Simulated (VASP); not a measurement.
# Ca2C (Pnma) in VASP: notebook

Ca2C is run at these levels: PBE; tasks: single point.

All numbers are computed with VASP 6.6.1; they aren't measurements. Logs are shortened: lines on timing, memory, paths and dates and some standing lists are left out, and cuts for length are marked.

**1. The cell of the first run**

Symmetry: Pnma, No. 62, orthorhombic system. The conventional cell has a = 6.602 Å, b = 4.293 Å, c = 7.743 Å, α = 90.00°, β = 90.00°, γ = 90.00°. Ca (site symmetry m) has 4 C at 2.57 to 2.66 Å and 8 Ca at 3.05 to 3.44 Å within 3.5 Å. Within 3.3 Å of Ca (site symmetry m) lie 5 C at 2.49 to 3.30 Å and 7 Ca at 3.05 to 3.29 Å. C (site symmetry m) has 9 Ca at 2.49 to 3.30 Å within 3.3 Å.

**2. Single point, PBE (18.29 Å³/atom)**

INCAR

```
SYSTEM = Ca2C
PREC = Accurate
ENCUT = 520
EDIFF = 1E-7
ISMEAR = 0
SIGMA = 0.02
LREAL = .False.
LASPH = .True.
NELM = 100
ALGO = Normal
ISIF = 2
LWAVE = .False.
LCHARG = .False.
GGA = PE
NBANDS = 60
```

KPOINTS

```
regular mesh
0
Gamma
  4 6 4
  0 0 0
```

POSCAR

```
Ca2C
1.0
    6.6015359252      0.0000000000      0.0000000000
    0.0000000000      4.2927963063      0.0000000000
    0.0000000000      0.0000000000      7.7432471624
Ca C
8 4
Direct
    0.3597172176      0.7500000000      0.0914140998
    0.6402827824      0.2500000000      0.9085859002
    0.8597172176      0.7500000000      0.4085859002
    0.1402827824      0.2500000000      0.5914140998
    0.0109735007      0.2500000000      0.1609771522
    0.9890264993      0.7500000000      0.8390228478
    0.5109735007      0.2500000000      0.3390228478
    0.4890264993      0.7500000000      0.6609771522
    0.7508192742      0.2500000000      0.5880087727
    0.2491807258      0.7500000000      0.4119912273
    0.2508192742      0.2500000000      0.9119912273
    0.7491807258      0.7500000000      0.0880087727
```

Potentials or basis: VASP PAW PBE potentials, release 64 (Ca_sv, C).

Run with:

```bash
$ cat potpaw_PBE.64/Ca_sv/POTCAR potpaw_PBE.64/C/POTCAR > POTCAR
$ mpirun -np 1 vasp_std > vasp.out
```

OUTCAR:

```text
SYSTEM = Ca2C
   PREC = Accurate
   ENCUT = 520
   EDIFF = 1E-7
   ISMEAR = 0
   LREAL = .False.
   LASPH = .True.
   NELM = 100
   ISIF = 2
   GGA = PE

 ion  position               nearest neighbor table
   1  0.360  0.750  0.091-  12 2.57  10 2.59   7 3.05   7 3.05   6 3.13   2 3.17   2 3.17
   2  0.640  0.250  0.909-  11 2.57   9 2.59   8 3.05   8 3.05   5 3.13   1 3.17   1 3.17
   3  0.860  0.750  0.409-  10 2.57  12 2.59   5 3.05   5 3.05   8 3.13   4 3.17   4 3.17
   4  0.140  0.250  0.591-   9 2.57  11 2.59   6 3.05   6 3.05   7 3.13   3 3.17   3 3.17
   5  0.011  0.250  0.161-  11 2.49   3 3.05   3 3.05   2 3.13
   6  0.989  0.750  0.839-  12 2.49   4 3.05   4 3.05   1 3.13
   7  0.511  0.250  0.339-   9 2.49   1 3.05   1 3.05   4 3.13
   8  0.489  0.750  0.661-  10 2.49   2 3.05   2 3.05   3 3.13
   9  0.751  0.250  0.588-   7 2.49   4 2.57   2 2.59
  10  0.249  0.750  0.412-   8 2.49   3 2.57   1 2.59
  11  0.251  0.250  0.912-   5 2.49   2 2.57   4 2.59
  12  0.749  0.750  0.088-   6 2.49   1 2.57   3 2.59

  LATTYP: Found a simple orthorhombic cell.
 ALAT       =     4.2927963063
 B/A-ratio  =     1.5378171835
 C/A-ratio  =     1.8037769812

  Lattice vectors:

 A1 = (   0.0000000000,  -4.2927963063,   0.0000000000)
 A2 = (   6.6015359252,   0.0000000000,   0.0000000000)
 A3 = (   0.0000000000,   0.0000000000,   7.7432471624)

Analysis of symmetry for initial positions (statically):
=====================================================================
 Subroutine PRICEL returns:
 Original cell was already a primitive cell.

 Routine SETGRP: Setting up the symmetry group for a
 simple orthorhombic supercell.

 Subroutine GETGRP returns: Found  8 space group operations
 (whereof  2 operations were pure point group operations)
 out of a pool of  8 trial point group operations.

The static configuration has the point symmetry S_2 .
 The point group associated with its full space group is D_2h.

Analysis of symmetry for dynamics (positions and initial velocities):
=====================================================================
 Subroutine PRICEL returns:
 Original cell was already a primitive cell.

 Routine SETGRP: Setting up the symmetry group for a
 simple orthorhombic supercell.

 Subroutine GETGRP returns: Found  8 space group operations
 (whereof  2 operations were pure point group operations)
 out of a pool of  8 trial point group operations.

The dynamic configuration has the point symmetry S_2 .
 The point group associated with its full space group is D_2h.

 Subroutine INISYM returns: Found  8 space group operations
 (whereof  2 operations are pure point group operations),
 and found     1 'primitive' translations

----------------------------------------------------------------------------------------

                                     Primitive cell

  volume of cell :     219.4363

  direct lattice vectors                    reciprocal lattice vectors
     6.601535925  0.000000000  0.000000000     0.151479900  0.000000000  0.000000000
     0.000000000  4.292796306  0.000000000     0.000000000  0.232948393  0.000000000
     0.000000000  0.000000000  7.743247162     0.000000000  0.000000000  0.129144786

  length of vectors
     6.601535925  4.292796306  7.743247162     0.151479900  0.232948393  0.129144786

  position of ions in fractional coordinates (direct lattice)
     0.359717218  0.750000000  0.091414100
     0.640282782  0.250000000  0.908585900
     0.859717218  0.750000000  0.408585900
     0.140282782  0.250000000  0.591414100
     0.010973501  0.250000000  0.160977152
     0.989026499  0.750000000  0.839022848
     0.510973501  0.250000000  0.339022848
     0.489026499  0.750000000  0.660977152
     0.750819274  0.250000000  0.588008773
     0.249180726  0.750000000  0.411991227
     0.250819274  0.250000000  0.911991227
     0.749180726  0.750000000  0.088008773

  ion indices of the primitive-cell ions
   primitive index   ion index
                 1           1
                 2           2
                 3           3
                 4           4
                 5           5
                 6           6
                 7           7
                 8           8
                 9           9
                10          10
                11          11
                12          12

----------------------------------------------------------------------------------------

 KPOINTS: regular mesh

Automatic generation of k-mesh.
 Grid dimensions read from file:
 generate k-points for:    4    6    4

 Generating k-lattice:

  Cartesian coordinates                     Fractional coordinates (reciprocal lattice)
     0.037869975  0.000000000  0.000000000     0.250000000  0.000000000  0.000000000
     0.000000000  0.038824732  0.000000000     0.000000000  0.166666667  0.000000000
     0.000000000  0.000000000  0.032286197     0.000000000  0.000000000  0.250000000

  Length of vectors
     0.037869975  0.038824732  0.032286197

  Shift w.r.t. Gamma in fractional coordinates (k-lattice)
     0.000000000  0.000000000  0.000000000

 Subroutine IBZKPT returns following result:
 ===========================================

 Found     36 irreducible k-points:

 Following reciprocal coordinates:
            Coordinates               Weight
  0.000000  0.000000  0.000000      1.000000
  0.250000  0.000000  0.000000      2.000000
  0.500000  0.000000  0.000000      1.000000
  0.000000  0.166667  0.000000      2.000000
  0.250000  0.166667  0.000000      4.000000
  0.500000  0.166667  0.000000      2.000000
[... 16 lines left out ...]
  0.250000  0.500000  0.250000      4.000000
  0.500000  0.500000  0.250000      2.000000
 [... further k-points ...]
   k-points           NKPTS =     36   k-points in BZ     NKDIM =     36   number of bands    NBANDS=     60
   number of dos      NEDOS =    301   number of ions     NIONS =     12
   total plane-waves  NPLWV =  96000
   dimension x,y,z NGX =    50 NGY =   32 NGZ =   60
   dimension x,y,z NGXF=   100 NGYF=   64 NGZF=  120
   ions per type =               8   4
   NGX,Y,Z   is equivalent  to a cutoff of  12.59, 12.39, 12.88 a.u.
   NGXF,Y,Z  is equivalent  to a cutoff of  25.18, 24.79, 25.76 a.u.
 SYSTEM =  Ca2C
   PREC   = accura    normal or accurate (medium, high low for compatibility)
   ISTART =      0    job   : 0-new  1-cont  2-samecut
   ICHARG =      2    charge: 1-file 2-atom 10-const
   ISPIN  =      1    spin polarized calculation?
   LNONCOLLINEAR =      F non collinear calculations
   LSORBIT =      F    spin-orbit coupling
   LASPH  =      T    aspherical Exc in radial PAW
   ENCUT  =  520.0 eV  38.22 Ry    6.18 a.u.  12.27  7.98 14.40*2*pi/ulx,y,z
   NELM   =    100;   NELMIN=  2; NELMDL= -5     # of ELM steps
   EDIFF  = 0.1E-06   stopping-criterion for ELM
   LREAL  =      F    real-space projection
   EDIFFG = 0.1E-05   stopping-criterion for IOM
   NSW    =      0    number of steps for IOM
   IBRION =     -1    ionic relax: 0-MD 1-quasi-New 2-CG
   NFREE  =      0    steps in history (QN), initial steepest desc. (CG)
   ISIF   =      2    stress and relaxation
   ISYM   =      2    0-nonsym 1-usesym 2-fastsym
   POTIM  = 0.5000    time-step for ionic-motion
   TEBEG  =    0.0;   TEEND  =   0.0 temperature during run
   PSTRESS=    0.0 pullay stress
   NELECT =      96.0000    total number of electrons
   NUPDOWN=      -1.0000    fix difference up-down
   EMIN   =  10.00;   EMAX   =-10.00  energy-range for DOS
   EFERMI =   0.00;   METHOD = LEGACY
   ISMEAR =     0;   SIGMA  =   0.02  broadening in eV -4-tet -1-fermi 0-gaus
   EFERMI_NEDOS =   21; number of points for ismear=-14 and -15
   IALGO  =     38    algorithm
   IMIX   =      4    mixing-type and parameters
     AMIX     =   0.40;   BMIX     =  1.00
     AMIX_MAG =   1.60;   BMIX_MAG =  1.00
  volume/ion in A,a.u.               =      18.29       123.40
  Fermi-wavevector in a.u.,A,eV,Ry     =   1.242784  2.348522 21.014374  1.544513
  Thomas-Fermi vector in A             =   2.377124
   LORBIT       =      0    0 simple, 1 ext, 2 COOP (PROOUT), +10 PAW based schemes
   GGA     = PE    functional components
   LHFCALC =     F    Hartree Fock is set to
   AEXX    =    0.0000 exact exchange contribution
   IVDW    =     0    specifies the selected vdW correction
   LEPSILON=     F    determine dielectric tensor
   LRPA    =     F    only Hartree local field effects (RPA)
 non-spin polarized calculation
 Gauss-broadening in eV      SIGMA  =   0.02
  energy-cutoff  :      520.00
  volume of cell :      219.44
 maximum number of plane-waves:      5956
 NGX is ok and might be reduce to    50

 number of electron      95.9999987 magnetization

 Free energy of the ion-electron system (eV)
  ---------------------------------------------------
  ext. energy  EPLUGINS =         0.00000000
  ---------------------------------------------------
  free energy    TOTEN  =       -47.70025818 eV

  energy without entropy =      -47.70025818  energy(sigma->0) =      -47.70025818

 E-fermi :   4.0973     XC(G=0): -10.0222

 val. band max:        3.9004884548   @ k =   0.0000   0.0000   0.0000
 cond. band min:       4.6643520675   @ k =   0.0000   0.0000   0.0000
 fundamental gap:      0.7638636127
 Fermi energy:         4.0973319959

 k-point     1 :       0.0000    0.0000    0.0000
  band No.  band energies     occupation
      1     -36.4252      2.00000
      2     -36.3901      2.00000
      3     -36.3701      2.00000
      4     -36.3503      2.00000
      5     -35.8892      2.00000
      6     -35.8729      2.00000
[... 1501 lines left out ...]
     59       7.2299      0.00000
     60       7.2299      0.00000

 [... further k-points ...]

------------------------ aborting loop because EDIFF is reached ----------------------------------------

  FORCE on cell =-STRESS in cart. coord.  units (eV):
  Direction    XX          YY          ZZ          XY          YZ          ZX
  --------------------------------------------------------------------------------------
  -------------------------------------------------------------------------------------
  Total        4.7280649      4.6318064      4.8119591      0.0000000      0.0000000      0.0000000
  in kB       34.5211786     33.8183636     35.1337185      0.0000000      0.0000000      0.0000000
  external PRESSURE =      34.4910869 kB  Pullay stress =       0.0000000 kB

 VOLUME and BASIS-vectors are now :
 -----------------------------------------------------------------------------
  energy-cutoff  :      520.00
  volume of cell :      219.44
      direct lattice vectors                 reciprocal lattice vectors
     6.601535925  0.000000000  0.000000000     0.151479900  0.000000000  0.000000000
     0.000000000  4.292796306  0.000000000     0.000000000  0.232948393  0.000000000
     0.000000000  0.000000000  7.743247162     0.000000000  0.000000000  0.129144786

 POSITION                                       TOTAL-FORCE (eV/Angst)
 -----------------------------------------------------------------------------------
      2.37469      3.21960      0.70784         0.000097      0.000000      0.006314
      4.22685      1.07320      7.03541        -0.000097      0.000000     -0.006314
      5.67545      3.21960      3.16378         0.000097      0.000000     -0.006314
      0.92608      1.07320      4.57947        -0.000097     -0.000000      0.006314
      0.07244      1.07320      1.24649         0.002973      0.000000      0.016146
      6.52909      3.21960      6.49676        -0.002973      0.000000     -0.016146
      3.37321      1.07320      2.62514         0.002973     -0.000000     -0.016146
      3.22833      3.21960      5.11811        -0.002973      0.000000      0.016146
      4.95656      1.07320      4.55310         0.008989      0.000000      0.006022
      1.64498      3.21960      3.19015        -0.008989      0.000000     -0.006022
      1.65579      1.07320      7.06177         0.008989      0.000000     -0.006022
      4.94574      3.21960      0.68147        -0.008989      0.000000      0.006022
 -----------------------------------------------------------------------------------
    total drift:                                0.000000      0.000000     -0.000000

  FREE ENERGIE OF THE ION-ELECTRON SYSTEM (eV)
  ---------------------------------------------------
  free  energy   TOTEN  =       -47.7002581802 eV

  energy  without entropy=      -47.7002581802  energy(sigma->0) =      -47.70025818
```

It took 11 min on 1 thread of AMD EPYC 7R43 (Zen 3), shared host; peak memory 0.46 GiB.

Results:

```
Free energy            : -47.7003 eV
Pressure               : 3.4 GPa
Largest force          : 0.016 eV/Å
Band gap on the k mesh : 0.76 eV
```

Forces in eV/Å, atoms in the order of the input:
```
Ca   0.000  0.000  0.006
Ca   0.000  0.000 -0.006
Ca   0.000  0.000 -0.006
Ca   0.000  0.000  0.006
Ca   0.003  0.000  0.016
Ca  -0.003  0.000 -0.016
Ca   0.003  0.000 -0.016
Ca  -0.003  0.000  0.016
C    0.009  0.000  0.006
C   -0.009  0.000 -0.006
C    0.009  0.000 -0.006
C   -0.009  0.000  0.006
```

Stress tensor (GPa, compression positive):
```
3.45 0.00 0.00
0.00 3.38 0.00
0.00 0.00 3.51
```

Caveat: the cell stands under pressure; semilocal functionals underestimate gaps, and a narrow one can read as zero. A k mesh can miss the band edges.

**3. Single point, PBE (20.62 Å³/atom)**

This run uses another cell than the first one, of 20.62 Å³/atom.

INCAR

```
SYSTEM = Ca2C
PREC     = Accurate       ! precision mode
ENCUT    = 520            ! plane-wave cutoff, eV
EDIFF    = 1E-6           ! SCF threshold, eV
ISMEAR   = 0              ! smearing method
SIGMA    = 0.02           ! smearing width, eV
LREAL    = .FALSE.        ! projectors in reciprocal space
LASPH    = .TRUE.         ! aspherical terms in the spheres
NELM     = 80             ! most SCF steps
ALGO     = Normal         ! electronic algorithm
ISIF     = 2              ! what is computed and relaxed
LWAVE    = .FALSE.        ! write WAVECAR
LCHARG   = .FALSE.        ! write CHGCAR
GGA      = PE             ! functional
NBANDS   = 60             ! bands
```

KPOINTS

```
Automatic mesh
0
G
  4 6 4
  0 0 0
```

POSCAR

```
Ca2C
1.0
    6.6127529986      0.0000000000      0.0000000000
    0.0000000000      4.4657212876      0.0000000000
    0.0000000000      0.0000000000      8.3793916690
Ca C
8 4
Direct
    0.3759219708      0.7500000000      0.1013848802
    0.6240780292      0.2500000000      0.8986151198
    0.8759219708      0.7500000000      0.3986151198
    0.1240780292      0.2500000000      0.6013848802
   -0.0094831370      0.2500000000      0.1439403427
    1.0094831370      0.7500000000      0.8560596573
    0.4905168630      0.2500000000      0.3560596573
    0.5094831370      0.7500000000      0.6439403427
    0.7370781771      0.2500000000      0.5849754577
    0.2629218229      0.7500000000      0.4150245423
    0.2370781771      0.2500000000      0.9150245423
    0.7629218229      0.7500000000      0.0849754577
```

Potentials or basis: VASP PAW PBE potentials, release 64 (Ca_sv, C).

Run with:

```bash
$ cat potpaw_PBE.64/Ca_sv/POTCAR potpaw_PBE.64/C/POTCAR > POTCAR
$ mpirun -np 1 vasp_std > vasp.out
```

OUTCAR:

```text
SYSTEM = Ca2C
   PREC = Accurate
   ENCUT = 520
   EDIFF = 1E-6
   ISMEAR = 0
   LREAL = .FALSE.
   LASPH = .TRUE.
   NELM = 80
   ISIF = 2
   GGA = PE

 ion  position               nearest neighbor table
   1  0.376  0.750  0.101-  12 2.56
   2  0.624  0.250  0.899-  11 2.56
   3  0.876  0.750  0.399-  10 2.56
   4  0.124  0.250  0.601-   9 2.56
   5  0.991  0.250  0.144-  11 2.52
   6  0.009  0.750  0.856-  12 2.52
   7  0.491  0.250  0.356-   9 2.52
   8  0.509  0.750  0.644-  10 2.52
[... 1743 lines left out ...]

 VOLUME and BASIS-vectors are now :
 -----------------------------------------------------------------------------
  energy-cutoff  :      520.00
  volume of cell :      247.45
      direct lattice vectors                 reciprocal lattice vectors
     6.612752999  0.000000000  0.000000000     0.151222948  0.000000000  0.000000000
     0.000000000  4.465721288  0.000000000     0.000000000  0.223927992  0.000000000
     0.000000000  0.000000000  8.379391669     0.000000000  0.000000000  0.119340406

 POSITION                                       TOTAL-FORCE (eV/Angst)
 -----------------------------------------------------------------------------------
      2.48588      3.34929      0.84954        -0.005540     -0.000000      0.000038
      4.12687      1.11643      7.52985         0.005540     -0.000000     -0.000038
      5.79226      3.34929      3.34015        -0.005540     -0.000000     -0.000038
      0.82050      1.11643      5.03924         0.005540     -0.000000      0.000038
      6.55004      1.11643      1.20613        -0.001276      0.000000      0.015416
      0.06271      3.34929      7.17326         0.001276     -0.000000     -0.015416
      3.24367      1.11643      2.98356        -0.001276      0.000000     -0.015416
      3.36909      3.34929      5.39583         0.001276      0.000000      0.015416
      4.87412      1.11643      4.90174         0.004716     -0.000000      0.004713
      1.73864      3.34929      3.47765        -0.004716      0.000000     -0.004713
      1.56774      1.11643      7.66735         0.004716      0.000000     -0.004713
      5.04501      3.34929      0.71204        -0.004716      0.000000      0.004713
 -----------------------------------------------------------------------------------
    total drift:                                0.000000      0.000000      0.000000

  FREE ENERGIE OF THE ION-ELECTRON SYSTEM (eV)
  ---------------------------------------------------
  free  energy   TOTEN  =       -47.7772434169 eV

  energy  without entropy=      -47.7772434169  energy(sigma->0) =      -47.77724342
```

OSZICAR:

```text
N       E                     dE             d eps       ncg     rms          rms(c)
DAV:   1     0.102768164065E+04    0.10277E+04   -0.47028E+04  4320   0.156E+03
DAV:   2     0.433271695530E+02   -0.98435E+03   -0.96092E+03  4356   0.478E+02
DAV:   3    -0.490535660274E+02   -0.92381E+02   -0.89442E+02  6552   0.107E+02
DAV:   4    -0.563892687375E+02   -0.73357E+01   -0.72860E+01  6680   0.280E+01
DAV:   5    -0.570504410406E+02   -0.66117E+00   -0.66044E+00  6544   0.667E+00    0.175E+01
DAV:   6    -0.485088959949E+02    0.85415E+01   -0.82075E+01  4948   0.170E+01    0.905E+00
DAV:   7    -0.478503845200E+02    0.65851E+00   -0.10683E+01  5480   0.787E+00    0.349E+00
DAV:   8    -0.477967868722E+02    0.53598E-01   -0.11440E+00  5576   0.349E+00    0.118E+00
DAV:   9    -0.477743382085E+02    0.22449E-01   -0.20290E-01  6680   0.120E+00    0.354E-01
DAV:  10    -0.477766097078E+02   -0.22715E-02   -0.18468E-02  6224   0.414E-01    0.174E-01
DAV:  11    -0.477775003163E+02   -0.89061E-03   -0.52039E-03  6120   0.194E-01    0.114E-01
DAV:  12    -0.477772380660E+02    0.26225E-03   -0.16334E-03  5616   0.127E-01    0.289E-02
DAV:  13    -0.477772427785E+02   -0.47125E-05   -0.96564E-05  6728   0.385E-02    0.606E-03
DAV:  14    -0.477772434169E+02   -0.63841E-06   -0.62167E-06  4792   0.866E-03
   1 F= -.47777243E+02 E0= -.47777243E+02  d E =-.768558E-15
```

It took 14 min on 1 thread of Intel Xeon 8481C, shared host; peak memory 0.57 GiB.

Results:

| Item | Value |
| --- | --- |
| Free energy | -47.7772 eV |
| Pressure | -1.6 GPa |
| Largest force | 0.015 eV/Å |
| Band gap on the k mesh | 0.69 eV (least direct gap 0.74 eV) |

Forces in eV/Å, atoms in the order of the input:
```
Ca  -0.006  0.000  0.000
Ca   0.006  0.000  0.000
Ca  -0.006  0.000  0.000
Ca   0.006  0.000  0.000
Ca  -0.001  0.000  0.015
Ca   0.001  0.000 -0.015
Ca  -0.001  0.000 -0.015
Ca   0.001  0.000  0.015
C    0.005  0.000  0.005
C   -0.005  0.000 -0.005
C    0.005  0.000 -0.005
C   -0.005  0.000  0.005
```

Caveat: semilocal functionals underestimate gaps, and a narrow one can read as zero. A k mesh can miss the band edges.

(Continued in part 2 of 2.)
